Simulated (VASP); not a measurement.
# MoS2: single point with r2SCAN+rVV10

MoS2, a slab with vacuum:

```
S Mo
1.0
     3.17539    0.00000    0.00000
    -1.58769    2.74997    0.00000
     0.00000    0.00000   21.32000
S Mo
2 1
Direct
  0.66667 0.33333 0.35248
  0.66667 0.33333 0.49840
  0.33333 0.66667 0.42538
```

```yaml
Program: VASP 6.6.1
Task: single point
Functional: r2SCAN
Dispersion: rVV10
Potentials_or_basis: VASP PAW PBE potentials, release 64 (S, Mo_sv)
Cutoff: 440 eV
k_mesh: 12 × 12 × 1
Occupations: gaussian, width 0.04 eV
Spin: no spin polarisation
```

```yaml
Largest_force: 0.041 eV/Å
Band_gap_on_the_k_mesh: 1.76 eV (least direct gap 1.81 eV)
```

Forces in eV/Å, atoms in the order of the input:
```
S    0.000  0.000 -0.018
S    0.000  0.000 -0.024
Mo   0.000  0.000  0.041
```

Levels at points of the mesh, in eV from the valence-band top:
```
           k point  band 10  band 11  band 12  band 13  band 14  band 15  band 16  band 17
(0.00, 0.00, 0.00)    -1.92    -1.65    -1.65     0.00     2.95     2.95     3.20     3.20
(0.50, 0.00, 0.00)    -3.39    -2.03    -1.11    -0.68     2.39     2.92     4.20     4.58
```

Wall time 8 min on 1 thread of Intel Xeon 8481C (shared host), peak memory 0.63 GiB.

Caveat: the PAW data sets were made with another functional, which shifts forces and pressure a little.
